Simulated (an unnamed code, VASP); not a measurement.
# Zr11Si19: VASP beside the unnamed code

```
Zr Si
1.0
     3.70518    0.00000    7.35814
     7.41036    0.00000   -3.67907
     1.85259    7.39401    3.67907
Zr Si
11 19
Cartesian
  3.7052 1.6171 6.4384
  7.4017 1.5902 6.4573
  3.7001 1.5670 2.7665
  7.4155 1.5670 -0.9269
  7.4191 1.5902 2.7404
  5.6637 5.8889 8.4446
  5.5578 5.8778 0.9198
  5.6887 5.8814 4.4323
  9.1570 5.8889 0.7530
  9.1320 5.8814 4.7654
  3.7052 5.8572 6.4384
  7.3231 6.6746 6.4834
  3.7603 6.7044 2.7612
  11.0604 6.7044 6.4364
  7.4976 6.6746 2.7143
  1.8571 0.6140 1.0196
  5.5578 0.8064 0.9198
  5.5574 0.8576 4.6026
  9.2584 0.6140 0.8199
  9.2633 0.8576 4.5951
  1.8526 3.6752 2.7593
  5.5693 3.6959 2.7356
  5.6045 3.7477 6.4552
  9.2162 3.7477 2.7425
  9.2515 3.6959 6.4621
  3.7081 3.7410 4.5389
  7.4104 3.7091 4.5988
  3.7091 3.7212 0.9396
  11.1126 3.7410 4.6588
  7.4064 3.7212 0.9000
```

Alike in both runs: functional PBE; k mesh 4 × 3 × 4; occupations gaussian, width 0.1 eV; no spin polarisation.

The unnamed code relaxed the structure, and its values are those at the end. VASP's run is a single point on that final structure, the one shown.

|  | VASP | unnamed code |
| --- | --- | --- |
| version | VASP 6.6.1 | unnamed code |
| potentials or method | VASP PAW PBE potentials, release 64 (Zr_sv, Si) | scalar-relativistic, plane waves, PAW |
| plane-wave cutoff (eV) | 520 | 420 |
| valence electrons in the cell | 208 | 208 |

The unnamed code gave:

```
gap on the k mesh at the Fermi level (eV) : none
rms of the force components (eV/Å)        : 0.001
```

Problem. Estimate VASP's values.

Solution. gap on the k mesh at the Fermi level (eV): none; rms of the force components (eV/Å): 0.004.

A gap of «none» marks a metal or a gap that the smearing closes.

How long it took:

- unnamed code: 6.1 min of wall time on 4 threads of an Arm Neoverse V1, started by `dft run input.yaml --threads 4 --pin off --max-ram 10240MiB --backend cpu --events-out ev --progress --plain --runs-dir out`.

Each run was timed once on a host shared with other jobs, which can slow it. The unnamed code's time covers its whole relaxation, of 7 steps. The unnamed code was a development build. These times show the scale of the cost.
